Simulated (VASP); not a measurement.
# TiAl3 (P4/mmm) in VASP: single point with PBEsol

Aim: the single point of TiAl3 with PBEsol.

Everything below comes from runs of VASP 6.6.1. Logs are shortened: lines on timing, memory, paths and dates and some standing lists are left out, and cuts for length are marked.

## Step 1: The cell of the first run

It takes space group P4/mmm (No. 123, tetragonal). Conventional cell: a = 5.583 Å, b = 5.583 Å, c = 3.948 Å, α = 90.00°, β = 90.00°, γ = 90.00°. Within 3.7 Å of Ti (site symmetry mmm) lie 12 Al at 2.79 Å. Al (site symmetry m2m) has 8 Al at 2.69 to 2.90 Å and 4 Ti at 2.79 Å within 3.5 Å. Within 3.6 Å of Al (site symmetry 4/mmm) lie 8 Al at 2.74 Å and 4 Ti at 2.79 Å. Al (site symmetry 4/mmm) has 4 Ti at 2.79 Å and 8 Al at 2.84 Å within 3.7 Å.

## Step 2: Single point, PBEsol (atoms displaced along a vibrational mode)

The input, INCAR:

```
SYSTEM = TiAl3
  ALGO = Fast
  EDIFF = 1E-6
  ENCUT = 520
  GGA = PS
  ISIF = 2
  ISMEAR = 0
  LASPH = .TRUE.
  LCHARG = .FALSE.
  LREAL = .FALSE.
  LWAVE = .FALSE.
  NBANDS = 31
  NELM = 80
  PREC = Accurate
  SIGMA = 0.15
```

The input, KPOINTS:

```
k-points
0
G
  10 8 8
  0 0 0
```

The input, POSCAR:

```
TiAl3
1.0
   -3.9479576782      0.0000000000      0.0000000000
    0.0000000000      3.9479576782      3.9479576782
    0.0000000000      3.9479576782     -3.9479576782
Ti Al
2 6
Direct
    0.0000000000      0.0000000000      0.0000000000
    0.0000000000      0.5000000000      0.5000000000
    0.5000000000      0.7407293839      0.7592706161
    0.5000000000      0.2592706161      0.2407293839
    0.5000000000      0.7407293839      0.2407293839
    0.5000000000      0.2592706161      0.7592706161
    1.0000000000      0.5000000000      0.0000000000
    1.0000000000      0.0000000000      0.5000000000
```

Potentials or basis: VASP PAW PBE potentials, release 64 (Ti_sv, Al).

On the command line:

```console
$ cat potpaw_PBE.64/Ti_sv/POTCAR potpaw_PBE.64/Al/POTCAR > POTCAR
$ mpirun -np 1 vasp_std > vasp.out
```

OUTCAR:

```text
SYSTEM = TiAl3
   EDIFF = 1E-6
   ENCUT = 520
   GGA = PS
   ISIF = 2
   ISMEAR = 0
   LASPH = .TRUE.
   LREAL = .FALSE.
   NELM = 80
   PREC = Accurate

 ion  position               nearest neighbor table
   1  0.000  0.000  0.000-   7 2.79   8 2.79   8 2.79   7 2.79   5 2.79   6 2.79   5 2.79   6 2.79
                             3 2.79   4 2.79   3 2.79   4 2.79
   2  0.000  0.500  0.500-   7 2.79   8 2.79   7 2.79   8 2.79   5 2.79   6 2.79   5 2.79   6 2.79
                             3 2.79   4 2.79   3 2.79   4 2.79
   3  0.500  0.741  0.759-   5 2.69   6 2.69   7 2.74   7 2.74   1 2.79   1 2.79   2 2.79   2 2.79
                             8 2.84   8 2.84   6 2.90   5 2.90
   4  0.500  0.259  0.241-   5 2.69   6 2.69   7 2.74   7 2.74   1 2.79   1 2.79   2 2.79   2 2.79
                             8 2.84   8 2.84   6 2.90   5 2.90
   5  0.500  0.741  0.241-   3 2.69   4 2.69   7 2.74   7 2.74   1 2.79   1 2.79   2 2.79   2 2.79
                             8 2.84   8 2.84   4 2.90   3 2.90
   6  0.500  0.259  0.759-   3 2.69   4 2.69   7 2.74   7 2.74   1 2.79   1 2.79   2 2.79   2 2.79
                             8 2.84   8 2.84   4 2.90   3 2.90
   7  0.000  0.500  0.000-   3 2.74   4 2.74   5 2.74   6 2.74   3 2.74   4 2.74   5 2.74   6 2.74
                             1 2.79   2 2.79   2 2.79   1 2.79
   8  0.000  0.000  0.500-   1 2.79   2 2.79   1 2.79   2 2.79   5 2.84   6 2.84   3 2.84   4 2.84
                             3 2.84   4 2.84   5 2.84   6 2.84

  LATTYP: Found a simple tetragonal cell.
 ALAT       =     5.5832552922
 C/A-ratio  =     0.7071067812

  Lattice vectors:

 A1 = (   0.0000000000,   3.9479576782,   3.9479576782)
 A2 = (   0.0000000000,   3.9479576782,  -3.9479576782)
 A3 = (  -3.9479576782,   0.0000000000,   0.0000000000)

Analysis of symmetry for initial positions (statically):
=====================================================================
 Subroutine PRICEL returns:
 Original cell was already a primitive cell.

 Routine SETGRP: Setting up the symmetry group for a
 simple tetragonal supercell.

 Subroutine GETGRP returns: Found 16 space group operations
 (whereof  8 operations were pure point group operations)
 out of a pool of 16 trial point group operations.

The static configuration has the point symmetry D_2h.
 The point group associated with its full space group is D_4h.

Analysis of symmetry for dynamics (positions and initial velocities):
=====================================================================
 Subroutine PRICEL returns:
 Original cell was already a primitive cell.

 Routine SETGRP: Setting up the symmetry group for a
 simple tetragonal supercell.

 Subroutine GETGRP returns: Found 16 space group operations
 (whereof  8 operations were pure point group operations)
 out of a pool of 16 trial point group operations.

The dynamic configuration has the point symmetry D_2h.
 The point group associated with its full space group is D_4h.

 Subroutine INISYM returns: Found 16 space group operations
 (whereof  8 operations are pure point group operations),
 and found     1 'primitive' translations

----------------------------------------------------------------------------------------

                                     Primitive cell

  volume of cell :     123.0687

  direct lattice vectors                    reciprocal lattice vectors
    -3.947957678  0.000000000  0.000000000    -0.253295522  0.000000000  0.000000000
     0.000000000  3.947957678  3.947957678     0.000000000  0.126647761  0.126647761
     0.000000000  3.947957678 -3.947957678     0.000000000  0.126647761 -0.126647761

  length of vectors
     3.947957678  5.583255292  5.583255292     0.253295522  0.179106981  0.179106981

  position of ions in fractional coordinates (direct lattice)
     0.000000000  0.000000000  0.000000000
     0.000000000  0.500000000  0.500000000
     0.500000000  0.740729384  0.759270616
     0.500000000  0.259270616  0.240729384
     0.500000000  0.740729384  0.240729384
     0.500000000  0.259270616  0.759270616
     0.000000000  0.500000000  0.000000000
     0.000000000  0.000000000  0.500000000

  ion indices of the primitive-cell ions
   primitive index   ion index
                 1           1
                 2           2
                 3           3
                 4           4
                 5           5
                 6           6
                 7           7
                 8           8

----------------------------------------------------------------------------------------

 KPOINTS: k-points

Automatic generation of k-mesh.
 Grid dimensions read from file:
 generate k-points for:   10    8    8

 Generating k-lattice:

  Cartesian coordinates                     Fractional coordinates (reciprocal lattice)
    -0.025329552  0.000000000  0.000000000     0.100000000  0.000000000  0.000000000
     0.000000000  0.015830970  0.015830970     0.000000000  0.125000000  0.000000000
     0.000000000  0.015830970 -0.015830970     0.000000000  0.000000000  0.125000000

  Length of vectors
     0.025329552  0.022388373  0.022388373

  Shift w.r.t. Gamma in fractional coordinates (k-lattice)
     0.000000000  0.000000000  0.000000000

 Subroutine IBZKPT returns following result:
 ===========================================

 Found     90 irreducible k-points:

 Following reciprocal coordinates:
            Coordinates               Weight
  0.000000  0.000000  0.000000      1.000000
  0.100000  0.000000  0.000000      2.000000
  0.200000  0.000000  0.000000      2.000000
  0.300000  0.000000  0.000000      2.000000
  0.400000  0.000000  0.000000      2.000000
  0.500000  0.000000  0.000000      1.000000
[... 16 lines left out ...]
  0.400000  0.375000  0.000000      8.000000
  0.500000  0.375000  0.000000      4.000000
 [... further k-points ...]
   k-points           NKPTS =     90   k-points in BZ     NKDIM =     90   number of bands    NBANDS=     31
   number of dos      NEDOS =    301   number of ions     NIONS =      8
   total plane-waves  NPLWV =  52920
   dimension x,y,z NGX =    30 NGY =   42 NGZ =   42
   dimension x,y,z NGXF=    60 NGYF=   84 NGZF=   84
   ions per type =               2   6
   NGX,Y,Z   is equivalent  to a cutoff of  12.63, 12.51, 12.51 a.u.
   NGXF,Y,Z  is equivalent  to a cutoff of  25.27, 25.01, 25.01 a.u.
 SYSTEM =  TiAl3
   PREC   = accura    normal or accurate (medium, high low for compatibility)
   ISTART =      0    job   : 0-new  1-cont  2-samecut
   ICHARG =      2    charge: 1-file 2-atom 10-const
   ISPIN  =      1    spin polarized calculation?
   LNONCOLLINEAR =      F non collinear calculations
   LSORBIT =      F    spin-orbit coupling
   LASPH  =      T    aspherical Exc in radial PAW
   ENCUT  =  520.0 eV  38.22 Ry    6.18 a.u.   7.34 10.38 10.38*2*pi/ulx,y,z
   NELM   =     80;   NELMIN=  2; NELMDL= -5     # of ELM steps
   EDIFF  = 0.1E-05   stopping-criterion for ELM
   LREAL  =      F    real-space projection
   EDIFFG = 0.1E-04   stopping-criterion for IOM
   NSW    =      0    number of steps for IOM
   IBRION =     -1    ionic relax: 0-MD 1-quasi-New 2-CG
   NFREE  =      0    steps in history (QN), initial steepest desc. (CG)
   ISIF   =      2    stress and relaxation
   ISYM   =      2    0-nonsym 1-usesym 2-fastsym
   POTIM  = 0.5000    time-step for ionic-motion
   TEBEG  =    0.0;   TEEND  =   0.0 temperature during run
   PSTRESS=    0.0 pullay stress
   NELECT =      42.0000    total number of electrons
   NUPDOWN=      -1.0000    fix difference up-down
   EMIN   =  10.00;   EMAX   =-10.00  energy-range for DOS
   EFERMI =   0.00;   METHOD = LEGACY
   ISMEAR =     0;   SIGMA  =   0.15  broadening in eV -4-tet -1-fermi 0-gaus
   EFERMI_NEDOS =   21; number of points for ismear=-14 and -15
   IALGO  =     68    algorithm
   IMIX   =      4    mixing-type and parameters
     AMIX     =   0.40;   BMIX     =  1.00
     AMIX_MAG =   1.60;   BMIX_MAG =  1.00
  volume/ion in A,a.u.               =      15.38       103.81
  Fermi-wavevector in a.u.,A,eV,Ry     =   1.144042  2.161927 17.807753  1.308833
  Thomas-Fermi vector in A             =   2.280736
   LORBIT       =      0    0 simple, 1 ext, 2 COOP (PROOUT), +10 PAW based schemes
   GGA     = PS    functional components
   LHFCALC =     F    Hartree Fock is set to
   AEXX    =    0.0000 exact exchange contribution
   IVDW    =     0    specifies the selected vdW correction
   LEPSILON=     F    determine dielectric tensor
   LRPA    =     F    only Hartree local field effects (RPA)
 non-spin polarized calculation
 RMM-DIIS sequential band-by-band and
 Gauss-broadening in eV      SIGMA  =   0.15
  energy-cutoff  :      520.00
  volume of cell :      123.07
 maximum number of plane-waves:      3348
 NGX is ok and might be reduce to    30

 number of electron      41.9999994 magnetization

 Free energy of the ion-electron system (eV)
  ---------------------------------------------------
  ext. energy  EPLUGINS =         0.00000000
  ---------------------------------------------------
  free energy    TOTEN  =       -44.17166705 eV

  energy without entropy =      -44.11989375  energy(sigma->0) =      -44.14578040

 E-fermi :   9.0950     XC(G=0): -10.9362

 val. band max:        9.0818318655   @ k =   0.2000   0.1250   0.1250
 cond. band min:       9.0973968104   @ k =   0.2000   0.3750   0.1250
 fundamental gap:      0.0155649449
 Fermi energy:         9.0950192488

 k-point     1 :       0.0000    0.0000    0.0000
  band No.  band energies     occupation
      1     -47.6030      2.00000
      2     -47.6013      2.00000
      3     -24.0282      2.00000
      4     -24.0282      2.00000
      5     -24.0142      2.00000
      6     -24.0112      2.00000
[... 23 lines left out ...]
     30      12.6845      0.00000
     31      14.0422      0.00000
[... 751 lines left out ...]
      1     -47.6016      2.00000
      2     -47.6010      2.00000
      3     -24.0338      2.00000
      4     -24.0317      2.00000
      5     -24.0212      2.00000
      6     -24.0207      2.00000
[... 23 lines left out ...]
     30      12.1257      0.00000
     31      12.5787      0.00000

 [... further k-points ...]

------------------------ aborting loop because EDIFF is reached ----------------------------------------

  FORCE on cell =-STRESS in cart. coord.  units (eV):
  Direction    XX          YY          ZZ          XY          YZ          ZX
  --------------------------------------------------------------------------------------
  -------------------------------------------------------------------------------------
  Total        0.1921229      0.5302979      0.5302979      0.0000000      0.0000000      0.0000000
  in kB        2.5011647      6.9037174      6.9037174      0.0000000      0.0000000      0.0000000
  external PRESSURE =       5.4361998 kB  Pullay stress =       0.0000000 kB

 VOLUME and BASIS-vectors are now :
 -----------------------------------------------------------------------------
  energy-cutoff  :      520.00
  volume of cell :      123.07
      direct lattice vectors                 reciprocal lattice vectors
    -3.947957678  0.000000000  0.000000000    -0.253295522  0.000000000  0.000000000
     0.000000000  3.947957678  3.947957678     0.000000000  0.126647761  0.126647761
     0.000000000  3.947957678 -3.947957678     0.000000000  0.126647761 -0.126647761

 POSITION                                       TOTAL-FORCE (eV/Angst)
 -----------------------------------------------------------------------------------
      0.00000      0.00000      0.00000         0.000000     -0.000000      0.000000
      0.00000      3.94796      0.00000         0.000000     -0.000000      0.000000
     -1.97398      5.92194     -0.07320         0.000000     -0.000000      0.660704
     -1.97398      1.97398      0.07320         0.000000     -0.000000     -0.660704
     -1.97398      3.87476      1.97398         0.000000      0.660704      0.000000
     -1.97398      4.02116     -1.97398        -0.000000     -0.660704      0.000000
      0.00000      1.97398      1.97398         0.000000     -0.000000      0.000000
      0.00000      1.97398     -1.97398         0.000000     -0.000000      0.000000
 -----------------------------------------------------------------------------------
    total drift:                               -0.000000      0.000000     -0.000000

  FREE ENERGIE OF THE ION-ELECTRON SYSTEM (eV)
  ---------------------------------------------------
  free  energy   TOTEN  =       -44.1716670455 eV

  energy  without entropy=      -44.1198937476  energy(sigma->0) =      -44.14578040
```

Wall time 24 min (1 thread of AMD EPYC 7R13, shared host); peak memory 0.42 GiB.

What came out:

```yaml
Free_energy: -44.1717 eV
Pressure: 0.5 GPa
Largest_force: 0.661 eV/Å
Band_gap_on_the_k_mesh: zero (bands 21 and 22 overlap by 0.88 eV)
```

Forces in eV/Å, atoms in the order of the input:
```
Ti   0.000  0.000  0.000
Ti   0.000  0.000  0.000
Al   0.000  0.000  0.661
Al   0.000  0.000 -0.661
Al   0.000  0.661  0.000
Al   0.000 -0.661  0.000
Al   0.000  0.000  0.000
Al   0.000  0.000  0.000
```

Stress tensor (GPa, compression positive):
```
0.25 0.00 0.00
0.00 0.69 0.00
0.00 0.00 0.69
```

Levels at points of the mesh, in eV from the Fermi level:
```tsv
k point	band 18	band 19	band 20	band 21	band 22	band 23	band 24	band 25
(0.00, 0.00, 0.00)	-2.15	-1.27	-1.27	0.16	0.17	0.17	0.33	0.88
(0.50, 0.00, 0.00)	-2.25	-2.25	-2.20	0.16	0.44	0.76	0.76	0.96
(0.00, 0.50, 0.00)	-1.82	-0.74	-0.56	-0.54	-0.20	0.19	0.36	1.49
(0.50, 0.50, 0.00)	-2.95	-2.49	-2.33	-0.72	-0.34	1.03	1.05	1.35
(0.00, 0.50, 0.50)	-2.06	0.35	0.45	0.47	0.67	0.75	0.75	0.96
(0.50, 0.50, 0.50)	-1.26	-1.26	-1.09	0.38	0.87	0.89	0.89	1.12
```

Caveat: the cell differs from its parent crystal (atoms displaced along a vibrational mode); the PAW data sets were made with another functional, which shifts forces and pressure a little.
